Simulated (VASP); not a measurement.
Crystal: SnSe2.

```xyz
3
Lattice="3.8110 0.0000 0.0000 -1.9055 3.3004 0.0000 0.0000 0.0000 6.1360" Properties=species:S:1:pos:R:3 pbc="T T T"
Sn    0.0000    0.0000    0.0000
Se    0.0000    2.2003    1.5279
Se    1.9055    1.1001    4.6081
```

- Program: VASP 6.6.1
- Task: relaxation of cell and atoms
- Functional: RPBE
- Potentials or basis: VASP PAW PBE potentials, release 64 (Sn_d, Se)
- Cutoff: 500 eV
- k mesh: 6 × 6 × 4
- Occupations: gaussian, width 0.01 eV
- Spin: no spin polarisation

At the start: pressure 7.5 GPa; volume 25.73 Å³/atom.

**Question.** How do energy, volume and symmetry change on relaxing?

**Answer.** Over 15 steps the energy falls by 92.2 meV/atom and the volume is 35.01 Å³/atom (+36.1 %); space group P-3m1 (No. 164, to 0.1 Å) before and after.

Step by step:
| step | energy change (eV) | largest force (eV/Å) | pressure (GPa) | volume (Å³) |
| --- | --- | --- | --- | --- |
| 1 | 0.0000 | 0.8400 | 7.49 | 77.18 |
| 2 | -0.0908 | 0.8512 | -3.42 | 91.39 |
| 3 | -0.1825 | 0.2509 | 0.16 | 84.92 |
| 4 | -0.1825 | 0.2331 | 0.27 | 84.76 |
| 5 | -0.1888 | 0.2115 | 0.24 | 85.27 |
| 6 | -0.2052 | 0.1447 | 0.16 | 86.82 |
| 7 | -0.2280 | 0.0026 | 0.12 | 89.95 |
| 8 | -0.2351 | 0.3172 | 0.36 | 96.32 |
| 9 | -0.2395 | 0.2909 | 0.26 | 96.92 |
| 10 | -0.2502 | 0.2143 | -0.03 | 98.73 |
| 11 | -0.2630 | 0.0726 | -0.50 | 102.33 |
| 12 | -0.2638 | 0.1705 | -1.16 | 109.49 |
| 13 | -0.2669 | 0.0370 | -0.83 | 105.90 |
| 14 | -0.2744 | 0.0023 | -0.37 | 105.43 |
| 15 | -0.2766 | 0.0369 | 0.04 | 105.02 |

Final structure:
```
Sn Se
1.0
     3.92123    0.00000    0.00000
    -1.96061    3.39588    0.00000
     0.00000    0.00000    7.88688
Sn Se
1 2
Direct
  0.00000 0.00000 0.00000
  0.33333 0.66667 0.20160
  0.66667 0.33333 0.79840
```

Caveat: the volume moved by over 15 % at a fixed basis, so the end points are rough; the PAW data sets were made with another functional, which shifts forces and pressure a little; this functional lacks dispersion, which binds layers or chains, so the pressure and a relaxed spacing across them are unreliable; the relaxation stopped at a loose force limit of 0.05 eV/Å, so its end isn't a converged minimum.

Time and hardware: the RPBE cell relaxation behind this (3 atoms in its input) took 4.1 min of wall time on one MPI rank of Intel Xeon 8481C. The command was `mpirun -np 1 vasp_std > vasp.out`. The host was shared with other jobs.
